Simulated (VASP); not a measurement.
Here is a VASP 6.6.1 calculation.

File INCAR:

```
SYSTEM = CdMo
  ALGO = Normal
  EDIFF = 1E-6
  ENCUT = 520
  GGA = PE
  ISIF = 2
  ISMEAR = 0
  LASPH = .TRUE.
  LCHARG = .FALSE.
  LREAL = .FALSE.
  LWAVE = .FALSE.
  NBANDS = 20
  NELM = 60
  PREC = Accurate
  SIGMA = 0.1
```

KPOINTS

```
k-points
0
G
  6 6 4
  0 0 0
```

The input POSCAR:

```
CdMo
1.0
    3.1349794584      0.0000000000      0.0000000000
    0.0000000000      3.1349794584      0.0000000000
    0.0000000000      0.0000000000      4.1090623616
Cd Mo
1 1
Direct
    0.5000000000      0.5000000000      0.5000000000
    0.0000000000      0.0000000000      0.0000000000
```

Potentials or basis: VASP PAW PBE potentials, release 64 (Cd, Mo_sv).

Command:

```bash
$ cat potpaw_PBE.64/Cd/POTCAR potpaw_PBE.64/Mo_sv/POTCAR > POTCAR
$ mpirun -np 1 vasp_std > vasp.out
```

(1) Estimate the band gap on the k mesh.

(2) What does it give for the pressure?

## Answers

(1) zero (bands 13 and 14 overlap by 0.98 eV).

(2) -13.5 GPa.

Caveat: the k points lie up to 0.38 Å⁻¹ apart, too coarse for converged energies and pressures of a metal.

Time and hardware: the PBE single point behind this (2 atoms in its input) needed 24 s of wall time on one MPI rank of virtual AMD Turin. The host was shared with other jobs, which can slow a run.
